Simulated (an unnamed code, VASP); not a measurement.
## ZrHCl4: VASP beside the unnamed code

Contents of INCAR:

```
SYSTEM = ZrHCl4
PREC = Accurate ; ENCUT = 600
EDIFF = 1E-6 ; ISMEAR = 0
SIGMA = 0.1 ; LREAL = .False.
LASPH = .True. ; NELM = 80
ALGO = Normal ; ISIF = 3
LWAVE = .False. ; LCHARG = .False.
GGA = PE ; IBRION = 2
NSW = 90 ; EDIFFG = -0.04
```

The input KPOINTS:

```
Automatic mesh
0
Gamma
  4 4 4
  0 0 0
```

Contents of POSCAR:

```
ZrHCl4
1.0
    4.1597025000      0.0000000000      0.0000000000
    0.0000000000      4.1597025000      0.0000000000
    0.0000000000      0.0000000000      7.3109406500
Zr H Cl
1 1 4
Direct
    0.0000000000      0.0000000000      0.0000000000
    0.5000000000      0.5000000000      0.5000000000
    0.5000000000      0.0000000000      0.0000000000
    0.0000000000      0.5000000000      0.0000000000
    0.0000000000      0.0000000000      0.2737000000
    0.0000000000      0.0000000000      0.7263000000
```

Input for the unnamed code:

```yaml
crystal:
  lattice:
    - [4.1597025, 0.0, 0.0]
    - [0.0, 4.1597025, 0.0]
    - [0.0, 0.0, 7.31094065]
  atoms:
    - { symbol: Zr, position: [0.0, 0.0, 0.0] }
    - { symbol: H, position: [0.5, 0.5, 0.5] }
    - { symbol: Cl, position: [0.5, 0.0, 0.0] }
    - { symbol: Cl, position: [0.0, 0.5, 0.0] }
    - { symbol: Cl, position: [0.0, 0.0, 0.2737] }
    - { symbol: Cl, position: [0.0, 0.0, 0.7263] }
basis:
  ecutwfc: 420
kpoints:
  mp_grid: { grid: [4, 4, 4] }
hamiltonian:
  xc: pbe
scf:
  occupations: { method: gaussian, width: 0.1 }
  lower_state_search: "off"
output:
  forces: true
  stress: true
  eigenvalues: true
relax:
  adjacent_minimum: "off"
  f_tol: 0.04
  max_steps: 70
  cell: { stress_tol: 0.4 }
```

Change from the starting cell: species swapped into the AlTlF4 type (P4/mmm, No. 123).

Alike in both runs: task relaxation of cell and atoms; functional PBE; k mesh 4 × 4 × 4; occupations gaussian, width 0.1 eV; no spin polarisation.

```csv
,VASP,unnamed code
version,VASP 6.6.1,unnamed code
potentials or method,"VASP PAW PBE potentials, release 64 (Zr_sv, H, Cl), cutoff 600 eV","scalar-relativistic, plane waves, PAW"
valence electrons in the cell,41,41
```

|  | VASP | unnamed code | unnamed code less VASP |
| --- | --- | --- | --- |
| gap on the k mesh at the Fermi level, each at its own relaxed structure (eV) | none | none | - |
| relaxed volume (Å³/atom) | 36.18 | 36.88 | +0.703 |
| relaxed cell length with the largest relative difference (Å) | 8.400 | 8.526 | +0.1266 |

A gap of «none» marks a metal or a gap that the smearing closes.

The k mesh is coarse, so the values compare programs but aren't converged. Noted on VASP's run: the volume moved by over 15 %.

Time and hardware:

|  | VASP | unnamed code |
| --- | --- | --- |
| wall time | not given | 54 s |
| run on | 1 core | 1 thread |
| processor | Intel Xeon 6975P-C (Granite Rapids) | Arm Neoverse V2 |
| launch command | `mpirun -np 1 vasp_std > vasp.out` | `dft run input.yaml --threads 1 --pin off --max-ram 2560MiB --backend cpu --events-out ev --progress --plain --runs-dir out` |

Each time is that of a single run on a host shared with other jobs, which can slow it. The unnamed code's time covers its whole relaxation, of 11 steps. The unnamed code was a development build.
